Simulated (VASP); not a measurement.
# HfBe2Si2 (P6/mmm) in VASP: a series of runs

The runs below take HfBe2Si2 through relaxation of cell and atoms, single point, with PBE.

All numbers are computed with VASP 6.6.1; they aren't measurements. Logs are shortened: lines on timing, memory, paths and dates and some standing lists are left out, and cuts for length are marked.

## 1. The cell of the first run

Symmetry: P6/mmm, No. 191, hexagonal system. Conventional cell: a = 3.991 Å, b = 3.991 Å, c = 5.608 Å, α = 90.00°, β = 90.00°, γ = 120.00°. Hf (site symmetry 6/mmm) has 6 Be at 2.30 Å within 3.0 Å. Be (site symmetry -6m2) has 3 Be at 2.30 Å and 3 Hf at 2.30 Å and 2 Si at 2.80 Å within 3.0 Å. Within 3.0 Å of Si (site symmetry -6m2) lie 3 Si at 2.30 Å and 2 Be at 2.80 Å.

The cell was generated, and may not be a known phase.

## 2. Relaxation of cell and atoms, PBE

The input, INCAR:

```
ALGO = Fast ; EDIFF = 1E-6
EDIFFG = -0.04 ; ENCUT = 600
GGA = PE ; IBRION = 2
ISIF = 3 ; ISMEAR = 0
LASPH = True ; LCHARG = False
LREAL = False ; LWAVE = False
NELM = 60 ; NSW = 90
PREC = Accurate ; SIGMA = 0.1
```

The input, KPOINTS:

```
k-points
0
Gamma
  6 6 4
```

The input, POSCAR:

```
HfBe2Si2
1.0
    3.9910483100      0.0000000000      0.0000000000
   -1.9955241600      3.4563492300      0.0000000000
    0.0000000000      0.0000000000      5.6079508800
Hf Be Si
1 2 2
Direct
    0.0000000000      0.0000000000      0.5000000000
    0.3333333300      0.6666666700      0.5000000000
    0.6666666700      0.3333333300      0.5000000000
    0.3333333300      0.6666666700      0.0000000000
    0.6666666700      0.3333333300      0.0000000000
```

Potentials or basis: VASP PAW PBE potentials, release 64 (Hf_pv, Be, Si).

Started as:

```sh
$ cat potpaw_PBE.64/Hf_pv/POTCAR potpaw_PBE.64/Be/POTCAR potpaw_PBE.64/Si/POTCAR > POTCAR
$ mpirun -np 1 vasp_std > vasp.out
```

OUTCAR:

```text
EDIFF = 1E-6
   EDIFFG = -0.04
   ENCUT = 600
   GGA = PE
   IBRION = 2
   ISIF = 3
   ISMEAR = 0
   LASPH = True
   LREAL = False
   NELM = 60
   NSW = 90
   PREC = Accurate

 ion  position               nearest neighbor table
   1  0.000  0.000  0.500-   2 2.30   3 2.30   3 2.30   2 2.30   3 2.30   2 2.30
   2  0.333  0.667  0.500-   3 2.30   1 2.30   3 2.30   1 2.30   1 2.30   3 2.30
   3  0.667  0.333  0.500-   2 2.30   1 2.30   2 2.30   1 2.30   1 2.30   2 2.30
   4  0.333  0.667  0.000-   5 2.30   5 2.30   5 2.30
   5  0.667  0.333  0.000-   4 2.30   4 2.30   4 2.30

  LATTYP: Found a hexagonal cell.
 ALAT       =     3.9910483100
 C/A-ratio  =     1.4051322972

  Lattice vectors:

 A1 = (   3.9910483100,   0.0000000000,   0.0000000000)
 A2 = (  -1.9955241600,   3.4563492300,   0.0000000000)
 A3 = (   0.0000000000,   0.0000000000,   5.6079508800)

Analysis of symmetry for initial positions (statically):
=====================================================================
 Subroutine PRICEL returns:
 Original cell was already a primitive cell.

 Routine SETGRP: Setting up the symmetry group for a
 hexagonal supercell.

 Subroutine GETGRP returns: Found 24 space group operations
 (whereof 24 operations were pure point group operations)
 out of a pool of 24 trial point group operations.

The static configuration has the point symmetry D_6h.

Analysis of symmetry for dynamics (positions and initial velocities):
=====================================================================
 Subroutine PRICEL returns:
 Original cell was already a primitive cell.

 Routine SETGRP: Setting up the symmetry group for a
 hexagonal supercell.

 Subroutine GETGRP returns: Found 24 space group operations
 (whereof 24 operations were pure point group operations)
 out of a pool of 24 trial point group operations.

The dynamic configuration has the point symmetry D_6h.

 Subroutine INISYM returns: Found 24 space group operations
 (whereof 24 operations are pure point group operations),
 and found     1 'primitive' translations

----------------------------------------------------------------------------------------

                                     Primitive cell

  volume of cell :      77.3586

  direct lattice vectors                    reciprocal lattice vectors
     3.991048310  0.000000000  0.000000000     0.250560736  0.144661308  0.000000000
    -1.995524160  3.456349230  0.000000000     0.000000000  0.289322616  0.000000000
     0.000000000  0.000000000  5.607950880     0.000000000  0.000000000  0.178318252

  length of vectors
     3.991048310  3.991048318  5.607950880     0.289322616  0.289322616  0.178318252

  position of ions in fractional coordinates (direct lattice)
[... 115 lines left out ...]
 Gauss-broadening in eV      SIGMA  =   0.10
  energy-cutoff  :      600.00
  volume of cell :       77.36
 maximum number of plane-waves:      2602
 NGX is ok and might be reduce to    32

--------------------------------------- Ionic step        1  -------------------------------------------

 number of electron      21.9999999 magnetization

 Free energy of the ion-electron system (eV)
  ---------------------------------------------------
  ext. energy  EPLUGINS =         0.00000000
  ---------------------------------------------------
  free energy    TOTEN  =       -24.04201255 eV

  energy without entropy =      -24.03133224  energy(sigma->0) =      -24.03667239

------------------------ aborting loop because EDIFF is reached ----------------------------------------

  FORCE on cell =-STRESS in cart. coord.  units (eV):
  Direction    XX          YY          ZZ          XY          YZ          ZX
  --------------------------------------------------------------------------------------
  -------------------------------------------------------------------------------------
  Total        8.1302155      8.1302155     -2.4737104     -0.0000000      0.0000000      0.0000000
  in kB      168.3851692    168.3851698    -51.2331002     -0.0000002      0.0000000      0.0000000
  external PRESSURE =      95.1790796 kB  Pullay stress =       0.0000000 kB
[... 65 lines left out ...]
--------------------------------------- Ionic step        3  -------------------------------------------

 number of electron      22.0000002 magnetization

 E-fermi :   5.2874     XC(G=0):  -9.9379

 val. band max:        5.2106890352   @ k =   0.1667   0.1667   0.5000
 cond. band min:       5.3685848307   @ k =   0.3333   0.1667   0.2500
 fundamental gap:      0.1578957956
 Fermi energy:         5.2873614520

 k-point     1 :       0.0000    0.0000    0.0000
  band No.  band energies     occupation
      1     -26.2934      2.00000
      2     -25.9770      2.00000
      3     -25.9770      2.00000
      4      -5.7480      2.00000
      5      -0.4692      2.00000
      6       0.6327      2.00000
      7       2.0929      2.00000
      8       2.0929      2.00000
      9       3.6029      2.00000
     10       4.1888      2.00000
     11       4.1888      2.00000
     12       6.4969      0.00000
     13       6.5810      0.00000
     14       6.7161      0.00000
[... 391 lines left out ...]
  FREE ENERGIE OF THE ION-ELECTRON SYSTEM (eV)
  ---------------------------------------------------
  free  energy   TOTEN  =       -24.5751177639 eV

  energy  without entropy=      -24.5658773412  energy(sigma->0) =      -24.57049755

[... ionic steps 4 to 9 ...]

--------------------------------------- Ionic step       10  -------------------------------------------

 number of electron      22.0000000 magnetization

------------------------ aborting loop because EDIFF is reached ----------------------------------------
[... 73 lines left out ...]
--------------------------------------- Ionic step       12  -------------------------------------------

 number of electron      22.0000003 magnetization

 Free energy of the ion-electron system (eV)
  ---------------------------------------------------
  ext. energy  EPLUGINS =         0.00000000
  ---------------------------------------------------
  free energy    TOTEN  =       -25.51203348 eV

  energy without entropy =      -25.48852273  energy(sigma->0) =      -25.50027810

 E-fermi :   6.6011     XC(G=0): -10.5748

 val. band max:        6.5843783392   @ k =   0.3333   0.3333   0.2500
 cond. band min:       6.6106471987   @ k =   0.3333   0.1667   0.5000
 fundamental gap:      0.0262688595
 Fermi energy:         6.6011425997

 k-point     1 :       0.0000    0.0000    0.0000
  band No.  band energies     occupation
      1     -24.9656      2.00000
      2     -24.7503      2.00000
      3     -24.7503      2.00000
      4      -5.0604      2.00000
      5       1.9110      2.00000
      6       2.2291      2.00000
      7       2.2291      2.00000
      8       2.6661      2.00000
      9       3.1602      2.00000
     10       6.5278      1.70005
     11       6.5638      1.40224
     12       6.5638      1.40223
     13       7.4548      0.00000
     14       7.4928      0.00000
[... 391 lines left out ...]
  FREE ENERGIE OF THE ION-ELECTRON SYSTEM (eV)
  ---------------------------------------------------
  free  energy   TOTEN  =       -25.5120334764 eV

  energy  without entropy=      -25.4885227311  energy(sigma->0) =      -25.50027810

 reached required accuracy - stopping structural energy minimisation
```

CONTCAR:

```text
HfBe2Si2
   1.00000000000000
     4.4918368826195367   -0.0000000007503666    0.0000000000000000
    -2.2459184475869942    3.8900448584275309   -0.0000000000000000
     0.0000000000000000   -0.0000000000000000    4.2815660796305188
  Hf              Be              Si
     1     2     2
Direct
     0.0000000000000000    0.0000000000000000    0.5000000000000000
     0.3333333300000021    0.6666666699999979    0.5000000000000000
     0.6666666699999979    0.3333333300000021    0.5000000000000000
     0.3333333300000021    0.6666666699999979    0.0000000000000000
     0.6666666699999979    0.3333333300000021    0.0000000000000000

  0.00000000E+00  0.00000000E+00  0.00000000E+00
  0.00000000E+00  0.00000000E+00  0.00000000E+00
  0.00000000E+00  0.00000000E+00  0.00000000E+00
  0.00000000E+00  0.00000000E+00  0.00000000E+00
  0.00000000E+00  0.00000000E+00  0.00000000E+00
```

Run time: 6 min. Hardware: 1 thread of Intel Xeon 8259CL, shared host; peak memory 0.25 GiB.

Results:

- Free energy: -25.5120 eV
- Relaxed volume: 14.96 Å³/atom
- Relaxed cell: a = 4.492 Å, b = 4.492 Å, c = 4.282 Å, α = 90.00°, β = 90.00°, γ = 120.00°
- Space group after relaxing (to 0.1 Å): P6/mmm (No. 191)
- Energy gained by relaxing: 294.0 meV/atom
- Ionic steps: 12
- Pressure after relaxing: 0.0 GPa
- Band gap on the k mesh: zero (bands 11 and 12 overlap by 1.84 eV)

Stress tensor (GPa, compression positive):
```
 0.07  0.00  0.00
 0.00  0.07  0.00
 0.00  0.00 -0.25
```

The path:
```csv
step,energy change (eV),largest force (eV/Å),pressure (GPa),volume (Å³)
1,0.0000,0.0000,9.52,77.36
2,-0.5245,0.0000,-5.02,87.82
3,-0.5331,0.0000,-3.68,86.45
4,-0.7380,0.0000,-2.95,83.37
5,-1.0655,0.0000,-0.75,78.12
6,-1.1504,0.0000,12.39,66.97
7,-1.2690,0.0000,1.42,74.35
8,-1.3846,0.0000,5.56,70.71
9,-1.3962,0.0000,4.43,71.45
10,-1.4161,0.0000,4.94,71.13
11,-1.4659,0.0000,1.30,73.71
12,-1.4700,0.0000,-0.04,74.81
```

Final structure:
```
Hf Be Si
1.0
     4.49184    0.00000    0.00000
    -2.24592    3.89004    0.00000
     0.00000    0.00000    4.28157
Hf Be Si
1 2 2
Direct
  0.00000 0.00000 0.50000
  0.33333 0.66667 0.50000
  0.66667 0.33333 0.50000
  0.33333 0.66667 0.00000
  0.66667 0.33333 0.00000
```

Levels at points of the mesh, in eV from the Fermi level:
| k point | band 7 | band 8 | band 9 | band 10 | band 11 | band 12 | band 13 | band 14 | band 15 |
| --- | --- | --- | --- | --- | --- | --- | --- | --- | --- |
| (0.00, 0.00, 0.00) | -4.37 | -3.94 | -3.44 | -0.07 | -0.04 | -0.04 | 0.85 | 0.89 | 0.89 |
| (0.50, 0.00, 0.00) | -4.19 | -3.39 | -2.28 | -1.82 | -0.50 | 0.16 | 0.56 | 1.00 | 2.34 |
| (0.00, 0.00, 0.50) | -2.86 | -2.86 | -2.32 | -2.32 | -1.12 | -1.12 | -0.63 | 1.54 | 3.04 |
| (0.50, 0.00, 0.50) | -5.90 | -3.92 | -1.62 | -1.38 | -1.13 | 0.50 | 1.92 | 2.35 | 3.93 |

Caveat: a cell axis changed by over 15 % at a fixed basis, so the end point is rough; spin-orbit coupling is left out, which moves the levels of the heavy elements.

## 3. Single point, PBE

This run uses another cell than the first one, of 14.97 Å³/atom.

The input, INCAR:

```
SYSTEM = HfBe2Si2
ALGO = Fast ; EDIFF = 1E-6
ENCUT = 520 ; GGA = PE
ISIF = 2 ; ISMEAR = 0
LASPH = .True. ; LCHARG = .False.
LREAL = .False. ; LWAVE = .False.
NBANDS = 19 ; NELM = 60
PREC = Accurate ; SIGMA = 0.1
```

The input, KPOINTS:

```
k-points
0
Gamma
  12 12 10
  0 0 0
```

The input, POSCAR:

```
HfBe2Si2
1.0
    4.5571208729      0.0000000000      0.0000000000
   -2.2785604364      3.9465824440      0.0000000000
    0.0000000000      0.0000000000      4.1619191526
Hf Be Si
1 2 2
Direct
    0.0000000000      0.0000000000      0.5000000000
    0.3333333333      0.6666666667      0.5000000000
    0.6666666667      0.3333333333      0.5000000000
    0.3333333333      0.6666666667      0.0000000000
    0.6666666667      0.3333333333      0.0000000000
```

Potentials or basis: VASP PAW PBE potentials, release 64 (Hf_pv, Be, Si).

Started as:

```sh
$ cat potpaw_PBE.64/Hf_pv/POTCAR potpaw_PBE.64/Be/POTCAR potpaw_PBE.64/Si/POTCAR > POTCAR
$ mpirun -np 1 vasp_std > vasp.out
```

It took 3.4 min on 1 thread of Intel Xeon 8259CL, shared host; peak memory 0.32 GiB.

It converged, with:

```
Free energy            : -25.4990 eV
Pressure               : -0.2 GPa
Band gap on the k mesh : zero (bands 11 and 12 overlap by 1.73 eV)
```

Stress tensor (GPa, compression positive):
```
-0.19  0.00  0.00
 0.00 -0.19  0.00
 0.00  0.00 -0.09
```

Levels at points of the mesh, in eV from the Fermi level:
| k point | band 8 | band 9 | band 10 | band 11 | band 12 | band 13 | band 14 | band 15 |
| --- | --- | --- | --- | --- | --- | --- | --- | --- |
| (0.00, 0.00, 0.00) | -4.29 | -2.96 | -0.31 | -0.22 | -0.22 | 0.78 | 1.30 | 1.30 |
| (0.50, 0.00, 0.00) | -3.53 | -2.27 | -1.46 | -0.03 | 0.09 | 0.75 | 1.14 | 2.76 |
| (0.00, 0.00, 0.50) | -2.77 | -2.28 | -2.28 | -1.18 | -1.18 | -0.92 | 2.00 | 2.96 |
| (0.50, 0.00, 0.50) | -3.87 | -1.67 | -1.42 | -1.16 | 0.52 | 2.31 | 2.41 | 2.69 |

Caveat: spin-orbit coupling is left out, which moves the levels of the heavy elements.

## 4. Relaxation of cell and atoms, PBE

This run uses another cell than the first one, of 14.96 Å³/atom.

The input, INCAR:

```
PREC = Accurate
ENCUT = 600
EDIFF = 1E-6
ISMEAR = 0
SIGMA = 0.1
LREAL = F
LASPH = T
NELM = 80
ALGO = Fast
ISIF = 3
LWAVE = F
LCHARG = F
GGA = PE
IBRION = 2
NSW = 100
EDIFFG = -0.01
```

The input, KPOINTS:

```
Automatic mesh
0
Gamma
  12 12 10
```

POSCAR: that of step 3 with these lines changed.

```diff
@@ -2,5 +2,5 @@
 1.0
-    4.5571208729      0.0000000000      0.0000000000
-   -2.2785604364      3.9465824440      0.0000000000
-    0.0000000000      0.0000000000      4.1619191526
+    4.4933430588      0.0000000000      0.0000000000
+   -2.2466715294      3.8913492368      0.0000000000
+    0.0000000000      0.0000000000      4.2767212409
 Hf Be Si
```

Started as:

```sh
$ cat potpaw_PBE.64/Hf_pv/POTCAR potpaw_PBE.64/Be/POTCAR potpaw_PBE.64/Si/POTCAR > POTCAR
$ mpirun -np 1 vasp_std > vasp.out
```

It took 15 min on 1 thread of Intel Xeon 8259CL, shared host; peak memory 0.36 GiB.

The run converged. Its results:

```yaml
Free_energy: -25.4993 eV
Relaxed_volume: 14.94 Å³/atom
Relaxed_cell: a = 4.553 Å, b = 4.553 Å, c = 4.160 Å, α = 90.00°, β = 90.00°, γ = 120.00°
Space_group_after_relaxing_to_0.1_Å: P6/mmm (No. 191)
Energy_gained_by_relaxing: 5.9 meV/atom
Ionic_steps: 7
Pressure_after_relaxing: 0.0 GPa
Band_gap_on_the_k_mesh: zero (bands 11 and 12 overlap by 1.74 eV)
```

Stress tensor (GPa, compression positive):
```
-0.01  0.00  0.00
 0.00 -0.01  0.00
 0.00  0.00  0.08
```

Step by step:
```csv
step,energy change (eV),largest force (eV/Å),pressure (GPa),volume (Å³)
1,0.0000,0.0000,-0.31,74.78
2,-0.0193,0.0000,0.09,74.45
3,-0.0274,0.0000,0.94,74.00
4,-0.0281,0.0000,0.68,74.12
5,-0.0281,0.0000,0.73,74.09
6,-0.0295,0.0000,-0.21,74.92
7,-0.0297,0.0000,0.02,74.70
```

Final structure:
```
Hf Be Si
1.0
     4.55349    0.00000    0.00000
    -2.27674    3.94344    0.00000
     0.00000    0.00000    4.16012
Hf Be Si
1 2 2
Cartesian
  0.0000 0.0000 2.0801
  0.0000 2.6290 2.0801
  2.2767 1.3145 2.0801
  0.0000 2.6290 0.0000
  2.2767 1.3145 0.0000
```

Levels at points of the mesh, in eV from the Fermi level:
| k point | band 7 | band 8 | band 9 | band 10 | band 11 | band 12 | band 13 | band 14 | band 15 |
| --- | --- | --- | --- | --- | --- | --- | --- | --- | --- |
| (0.00, 0.00, 0.00) | -4.44 | -4.28 | -2.97 | -0.31 | -0.22 | -0.22 | 0.79 | 1.30 | 1.30 |
| (0.50, 0.00, 0.00) | -4.05 | -3.53 | -2.28 | -1.46 | -0.03 | 0.09 | 0.74 | 1.14 | 2.76 |
| (0.00, 0.00, 0.50) | -2.77 | -2.77 | -2.29 | -2.29 | -1.18 | -1.18 | -0.92 | 2.00 | 2.97 |
| (0.50, 0.00, 0.50) | -5.86 | -3.88 | -1.67 | -1.42 | -1.16 | 0.52 | 2.31 | 2.42 | 2.69 |

Caveat: spin-orbit coupling is left out, which moves the levels of the heavy elements.

(Part 1 of 2 ends here.)

The gap in the log of VASP goes by the Fermi energy; the results here count the filled bands.